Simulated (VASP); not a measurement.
# Co (P6_3/mmc) in VASP: notebook

Runs on Co. Level: PBE. Tasks: single point, relaxation of cell and atoms.

Program: VASP 6.6.1. These are calculated values, not measurements. Logs are shortened: lines on timing, memory, paths and dates and some standing lists are left out, and cuts for length are marked.

### 1 The cell of the first run

Symmetry: P6_3/mmc, No. 194, hexagonal system. Conventional cell: a = 2.513 Å, b = 2.513 Å, c = 8.179 Å, α = 90.00°, β = 90.00°, γ = 120.00°. Within 3.3 Å of Co (site symmetry -3m) lie 12 Co at 2.51 Å. Co (site symmetry -6m2) has 12 Co at 2.51 Å within 3.3 Å.

### 2 Single point, PBE (volume scaled by 1.08)

The input, INCAR:

```
ALGO     = Normal         # electronic algorithm
EDIFF    = 1E-6           # SCF threshold, eV
ENCUT    = 520            # plane-wave cutoff, eV
GGA      = PE             # functional
ISIF     = 2              # what is computed and relaxed
ISMEAR   = -1             # smearing method
LASPH    = T              # aspherical terms in the spheres
LCHARG   = T              # write CHGCAR
LELF     = T              # ELF
LREAL    = F              # projectors in reciprocal space
LVHAR    = T            
LWAVE    = F              # write WAVECAR
NBANDS   = 26             # bands
NELM     = 60             # most SCF steps
PREC     = Accurate       # precision mode
SIGMA    = 0.1            # smearing width, eV
```

The input, KPOINTS:

```
k-points
0
Gamma
  17 17 5
```

The input, POSCAR:

```
Co
1.0
    2.5125212669      0.0000000000      0.0000000000
   -1.2562606335      2.1759072446      0.0000000000
    0.0000000000      0.0000000000      8.1788763551
Co
4
Direct
    0.0000000000      1.0000000000      1.0000000000
    0.0000000000      1.0000000000      0.5000000000
    0.3333333333      0.6666666667      0.2500000000
    0.6666666667      0.3333333333      0.7500000000
```

Potentials or basis: VASP PAW PBE potentials, release 64 (Co).

Run with:

```
$ cat potpaw_PBE.64/Co/POTCAR > POTCAR
$ mpirun -np 1 vasp_std > vasp.out
```

OUTCAR:

```text
EDIFF = 1E-6
   ENCUT = 520
   GGA = PE
   ISIF = 2
   ISMEAR = -1
   LASPH = T
   LREAL = F
   NELM = 60
   PREC = Accurate

 ion  position               nearest neighbor table
   1  0.000  0.000  0.000-   3 2.51   4 2.51   3 2.51   4 2.51   4 2.51   3 2.51
   2  0.000  0.000  0.500-   3 2.51   4 2.51   3 2.51   4 2.51   4 2.51   3 2.51
   3  0.333  0.667  0.250-   1 2.51   2 2.51   1 2.51   2 2.51   1 2.51   2 2.51
   4  0.667  0.333  0.750-   1 2.51   2 2.51   1 2.51   2 2.51   1 2.51   2 2.51

  LATTYP: Found a hexagonal cell.
 ALAT       =     2.5125212669
 C/A-ratio  =     3.2552466174

  Lattice vectors:

 A1 = (   2.5125212669,   0.0000000000,   0.0000000000)
 A2 = (  -1.2562606335,   2.1759072446,   0.0000000000)
 A3 = (   0.0000000000,   0.0000000000,   8.1788763551)

Analysis of symmetry for initial positions (statically):
=====================================================================
 Subroutine PRICEL returns:
 Original cell was already a primitive cell.

 Routine SETGRP: Setting up the symmetry group for a
 hexagonal supercell.

 Subroutine GETGRP returns: Found 24 space group operations
 (whereof 12 operations were pure point group operations)
 out of a pool of 24 trial point group operations.

The static configuration has the point symmetry D_3d.
 The point group associated with its full space group is D_6h.

Analysis of symmetry for dynamics (positions and initial velocities):
=====================================================================
 Subroutine PRICEL returns:
 Original cell was already a primitive cell.

 Routine SETGRP: Setting up the symmetry group for a
 hexagonal supercell.

 Subroutine GETGRP returns: Found 24 space group operations
 (whereof 12 operations were pure point group operations)
 out of a pool of 24 trial point group operations.

The dynamic configuration has the point symmetry D_3d.
 The point group associated with its full space group is D_6h.

 Subroutine INISYM returns: Found 24 space group operations
 (whereof 12 operations are pure point group operations),
 and found     1 'primitive' translations

----------------------------------------------------------------------------------------

                                     Primitive cell

  volume of cell :      44.7140

  direct lattice vectors                    reciprocal lattice vectors
     2.512521267  0.000000000  0.000000000     0.398006581  0.229789207  0.000000000
    -1.256260633  2.175907245  0.000000000     0.000000000  0.459578414  0.000000000
     0.000000000  0.000000000  8.178876355     0.000000000  0.000000000  0.122266184

  length of vectors
     2.512521267  2.512521267  8.178876355     0.459578414  0.459578414  0.122266184

  position of ions in fractional coordinates (direct lattice)
     0.000000000  0.000000000  0.000000000
     0.000000000  0.000000000  0.500000000
     0.333333333  0.666666667  0.250000000
     0.666666667  0.333333333  0.750000000

  ion indices of the primitive-cell ions
   primitive index   ion index
                 1           1
                 2           2
                 3           3
                 4           4

----------------------------------------------------------------------------------------

 KPOINTS: k-points

Automatic generation of k-mesh.
 Grid dimensions read from file:
 generate k-points for:   17   17    5

 Generating k-lattice:

  Cartesian coordinates                     Fractional coordinates (reciprocal lattice)
     0.023412152  0.013517012  0.000000000     0.058823529 -0.000000000  0.000000000
     0.000000000  0.027034024  0.000000000     0.000000000  0.058823529  0.000000000
     0.000000000  0.000000000  0.024453237     0.000000000  0.000000000  0.200000000

  Length of vectors
     0.027034024  0.027034024  0.024453237

  Shift w.r.t. Gamma in fractional coordinates (k-lattice)
     0.000000000  0.000000000  0.000000000

 Subroutine IBZKPT returns following result:
 ===========================================

 Found     99 irreducible k-points:

 Following reciprocal coordinates:
            Coordinates               Weight
  0.000000  0.000000  0.000000      1.000000
  0.058824  0.000000  0.000000      6.000000
  0.117647 -0.000000  0.000000      6.000000
  0.176471 -0.000000  0.000000      6.000000
  0.235294 -0.000000  0.000000      6.000000
  0.294118  0.000000  0.000000      6.000000
[... 16 lines left out ...]
  0.411765  0.117647  0.000000     12.000000
  0.176471  0.176471  0.000000      6.000000
 [... further k-points ...]
   k-points           NKPTS =     99   k-points in BZ     NKDIM =     99   number of bands    NBANDS=     26
   number of dos      NEDOS =    301   number of ions     NIONS =      4
   total plane-waves  NPLWV =  25600
   dimension x,y,z NGX =    20 NGY =   20 NGZ =   64
   dimension x,y,z NGXF=    40 NGYF=   40 NGZF=  128
   ions per type =               4
   NGX,Y,Z   is equivalent  to a cutoff of  13.23, 13.23, 13.01 a.u.
   NGXF,Y,Z  is equivalent  to a cutoff of  26.47, 26.47, 26.02 a.u.
 SYSTEM =  unknown system
   PREC   = accura    normal or accurate (medium, high low for compatibility)
   ISTART =      0    job   : 0-new  1-cont  2-samecut
   ICHARG =      2    charge: 1-file 2-atom 10-const
   ISPIN  =      1    spin polarized calculation?
   LNONCOLLINEAR =      F non collinear calculations
   LSORBIT =      F    spin-orbit coupling
   LASPH  =      T    aspherical Exc in radial PAW
   ENCUT  =  520.0 eV  38.22 Ry    6.18 a.u.   4.67  4.67 15.21*2*pi/ulx,y,z
   NELM   =     60;   NELMIN=  2; NELMDL= -5     # of ELM steps
   EDIFF  = 0.1E-05   stopping-criterion for ELM
   LREAL  =      F    real-space projection
   EDIFFG = 0.1E-04   stopping-criterion for IOM
   NSW    =      0    number of steps for IOM
   IBRION =     -1    ionic relax: 0-MD 1-quasi-New 2-CG
   NFREE  =      0    steps in history (QN), initial steepest desc. (CG)
   ISIF   =      2    stress and relaxation
   ISYM   =      2    0-nonsym 1-usesym 2-fastsym
   POTIM  = 0.5000    time-step for ionic-motion
   TEBEG  =    0.0;   TEEND  =   0.0 temperature during run
   PSTRESS=    0.0 pullay stress
   NELECT =      36.0000    total number of electrons
   NUPDOWN=      -1.0000    fix difference up-down
   EMIN   =  10.00;   EMAX   =-10.00  energy-range for DOS
   EFERMI =   0.00;   METHOD = LEGACY
   ISMEAR =    -1;   SIGMA  =   0.10  broadening in eV -4-tet -1-fermi 0-gaus
   EFERMI_NEDOS =   21; number of points for ismear=-14 and -15
   IALGO  =     38    algorithm
   IMIX   =      4    mixing-type and parameters
     AMIX     =   0.40;   BMIX     =  1.00
     AMIX_MAG =   1.60;   BMIX_MAG =  1.00
  volume/ion in A,a.u.               =      11.18        75.44
  Fermi-wavevector in a.u.,A,eV,Ry     =   1.522981  2.878016 31.558309  2.319470
  Thomas-Fermi vector in A             =   2.631486
   LORBIT       =      0    0 simple, 1 ext, 2 COOP (PROOUT), +10 PAW based schemes
   GGA     = PE    functional components
   LHFCALC =     F    Hartree Fock is set to
   AEXX    =    0.0000 exact exchange contribution
   IVDW    =     0    specifies the selected vdW correction
   LEPSILON=     F    determine dielectric tensor
   LRPA    =     F    only Hartree local field effects (RPA)
 non-spin polarized calculation
  energy-cutoff  :      520.00
  volume of cell :       44.71
 maximum number of plane-waves:      1225
 NGX is ok and might be reduce to    20
   NGX =  9   NGY =  9   NGZ = 31

 number of electron      36.0000019 magnetization

 Free energy of the ion-electron system (eV)
  ---------------------------------------------------
  ext. energy  EPLUGINS =         0.00000000
  ---------------------------------------------------
  free energy    TOTEN  =       -27.28771333 eV

  energy without entropy =      -26.92355258  energy(sigma->0) =      -27.10563295

 E-fermi :   9.6725     XC(G=0): -13.2458

 val. band max:        9.6696476520   @ k =   0.4118   0.0000   0.2000
 cond. band min:       9.6746837426   @ k =   0.0000   0.0000   0.4000
 fundamental gap:      0.0050360906
 Fermi energy:         9.6724859495

 k-point     1 :       0.0000    0.0000    0.0000
  band No.  band energies     occupation
      1       1.0914      2.00000
      2       3.3093      2.00000
      3       3.3105      2.00000
      4       5.2796      2.00000
      5       7.5709      2.00000
      6       7.5799      2.00000
[... 18 lines left out ...]
     25      16.2675      0.00000
     26      24.5207      0.00000

 k-point     2 :       0.0588    0.0000    0.0000
  band No.  band energies     occupation
      1       1.2110      2.00000
      2       3.4136      2.00000
      3       3.4150      2.00000
      4       5.3590      2.00000
      5       7.4941      2.00000
      6       7.5426      2.00000
[... 18 lines left out ...]
     25      16.2833      0.00000
     26      24.6038      0.00000

 k-point     3 :       0.1176   -0.0000    0.0000
  band No.  band energies     occupation
      1       1.5646      2.00000
      2       3.7149      2.00000
      3       3.7165      2.00000
      4       5.5811      2.00000
      5       7.3238      2.00000
      6       7.4466      2.00000
[... 18 lines left out ...]
     25      16.3364      0.00000
     26      24.8481      0.00000

 k-point     4 :       0.1765   -0.0000    0.0000
  band No.  band energies     occupation
      1       2.1343      2.00000
      2       4.1719      2.00000
      3       4.1741      2.00000
      4       5.8909      2.00000
      5       7.1408      2.00000
      6       7.2972      2.00000
[... 18 lines left out ...]
     25      16.4421      0.00000
     26      25.1461      0.00000
[... 496 lines left out ...]
      1       5.3920      2.00000
      2       5.5845      2.00000
      3       5.8059      2.00000
      4       6.2158      2.00000
      5       6.6068      2.00000
      6       6.6777      2.00000
[... 18 lines left out ...]
     25      17.8172      0.00000
     26      18.2033      0.00000

 k-point    23 :       0.4118    0.1176    0.0000
  band No.  band energies     occupation
      1       5.5141      2.00000
      2       5.5676      2.00000
      3       5.9562      2.00000
      4       6.2491      2.00000
      5       6.6065      2.00000
      6       6.6248      2.00000
[... 18 lines left out ...]
     25      17.1981      0.00000
     26      17.2147      0.00000

 k-point    24 :       0.1765    0.1765    0.0000
  band No.  band energies     occupation
      1       3.9711      2.00000
      2       5.3600      2.00000
      3       5.3609      2.00000
      4       6.5534      2.00000
      5       6.6588      2.00000
      6       6.8348      2.00000
[... 18 lines left out ...]
     25      17.0631      0.00000
     26      21.9849      0.00000

 [... further k-points ...]

------------------------ aborting loop because EDIFF is reached ----------------------------------------

  FORCE on cell =-STRESS in cart. coord.  units (eV):
  Direction    XX          YY          ZZ          XY          YZ          ZX
  --------------------------------------------------------------------------------------
  -------------------------------------------------------------------------------------
  Total       -4.5737497     -4.5737497     -4.6208213      0.0000000      0.0000000     -0.0000000
  in kB     -163.8850003   -163.8850003   -165.5716556      0.0000000      0.0000000     -0.0000000
  external PRESSURE =    -164.4472187 kB  Pullay stress =       0.0000000 kB

 VOLUME and BASIS-vectors are now :
 -----------------------------------------------------------------------------
  energy-cutoff  :      520.00
  volume of cell :       44.71
      direct lattice vectors                 reciprocal lattice vectors
     2.512521267  0.000000000  0.000000000     0.398006581  0.229789207  0.000000000
    -1.256260633  2.175907245  0.000000000     0.000000000  0.459578414  0.000000000
     0.000000000  0.000000000  8.178876355     0.000000000  0.000000000  0.122266184

 POSITION                                       TOTAL-FORCE (eV/Angst)
 -----------------------------------------------------------------------------------
      0.00000      0.00000      0.00000        -0.000000      0.000000      0.000000
      0.00000      0.00000      4.08944        -0.000000      0.000000      0.000000
     -0.00000      1.45060      2.04472         0.000000      0.000000     -0.000000
      1.25626      0.72530      6.13416        -0.000000     -0.000000      0.000000
 -----------------------------------------------------------------------------------
    total drift:                                0.000000     -0.000000      0.000000

  FREE ENERGIE OF THE ION-ELECTRON SYSTEM (eV)
  ---------------------------------------------------
  free  energy   TOTEN  =       -27.2877133268 eV

  energy  without entropy=      -26.9235525794  energy(sigma->0) =      -27.10563295
```

It took 2.2 min on 1 thread of AMD EPYC 7R13, shared host; peak memory 0.19 GiB.

Results:

```
Free energy            : -27.2877 eV
Pressure               : -16.4 GPa
Band gap on the k mesh : zero (band 18 reaches 10.00 eV, above the bottom of band 19 at 9.11 eV)
```

Caveat: the cell differs from its parent crystal (volume scaled by 1.08); the run has no spin polarisation.

### 3 Single point, PBE

This run uses another cell than the first one, of 10.35 Å³/atom, 0.926 times its volume.

The input, INCAR:

```
SYSTEM = Co
PREC = Accurate
ENCUT = 520
EDIFF = 1E-6
ISMEAR = -1
SIGMA = 0.1
LREAL = .False.
LASPH = .True.
NELM = 60
ALGO = Normal
ISIF = 2
LWAVE = .False.
LCHARG = .False.
GGA = PE
NBANDS = 26
```

The input, KPOINTS:

```
regular mesh
0
Gamma
  19 19 6
  0 0 0
```

The input, POSCAR:

```
Co
1.0
    2.4488855840      0.0000000000      0.0000000000
   -1.2244427920      2.1207971267      0.0000000000
    0.0000000000      0.0000000000      7.9717265137
Co
4
Direct
    0.0000000000      1.0000000000      1.0000000000
    0.0000000000      1.0000000000      0.5000000000
    0.3333333333      0.6666666667      0.2500000000
    0.6666666667      0.3333333333      0.7500000000
```

Potentials or basis: VASP PAW PBE potentials, release 64 (Co).

Run with:

```
$ cat potpaw_PBE.64/Co/POTCAR > POTCAR
$ mpirun -np 1 vasp_std > vasp.out
```

Wall time 3.1 min (1 thread of AMD EPYC 7R13, shared host); peak memory 0.22 GiB.

The run converged. Its results:

| Item | Value |
| --- | --- |
| Free energy | -27.4792 eV |
| Pressure | -0.9 GPa |
| Band gap on the k mesh | zero (band 18 reaches 11.21 eV, above the bottom of band 19 at 10.14 eV) |

Levels at points of the mesh, in eV from the Fermi level:
```
           k point  band 15  band 16  band 17  band 18  band 19  band 20  band 21  band 22
(0.00, 0.00, 0.00)    -1.60    -0.84    -0.84    -0.47    -0.47    -0.19    -0.19    -0.10
(0.00, 0.00, 0.50)    -1.58    -1.58    -0.65    -0.65    -0.65    -0.65     0.07     0.07
```

Caveat: the run has no spin polarisation.

(Continued in part 2 of 2.)
